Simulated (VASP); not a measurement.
A run of VASP 6.6.1:

INCAR

```
PREC = Accurate ; ENCUT = 600
EDIFF = 1E-6 ; ISMEAR = 0
SIGMA = 0.1 ; LREAL = False
LASPH = True ; NELM = 80
ALGO = Normal ; ISIF = 3
LWAVE = False ; LCHARG = False
GGA = PE ; IBRION = 2
NSW = 100 ; EDIFFG = -0.01
```

KPOINTS

```
Automatic mesh
0
Gamma
  12 12 10
```

POSCAR

```
Ta2GeO
1.0
    3.6976761279      0.0000000000      0.0000000000
    0.0000000000      3.6976761279      0.0000000000
    0.0000000000      0.0000000000      5.4051608858
Ta Ge O
2 1 1
Direct
    0.5000000000      0.0000000000      0.8517438149
    0.0000000000      0.5000000000      0.1482561851
    0.0000000000      0.0000000000      0.5000000000
    0.5000000000      0.5000000000      0.0000000000
```

Potentials or basis: VASP PAW PBE potentials, release 64 (Ta_pv, Ge_d, O).

The run is started by

```console
$ cat potpaw_PBE.64/Ta_pv/POTCAR potpaw_PBE.64/Ge_d/POTCAR potpaw_PBE.64/O/POTCAR > POTCAR
$ mpirun -np 1 vasp_std > vasp.out
```

Hardware: 1 thread of Intel Xeon 8259CL, on a shared host.

**Question.** Estimate the wall time of this run.

**Answer.** Wall time 96 min on 1 thread of Intel Xeon 8259CL (shared host), peak memory 0.48 GiB. Counts: scf iterations 121, k points 168, ion steps 19.
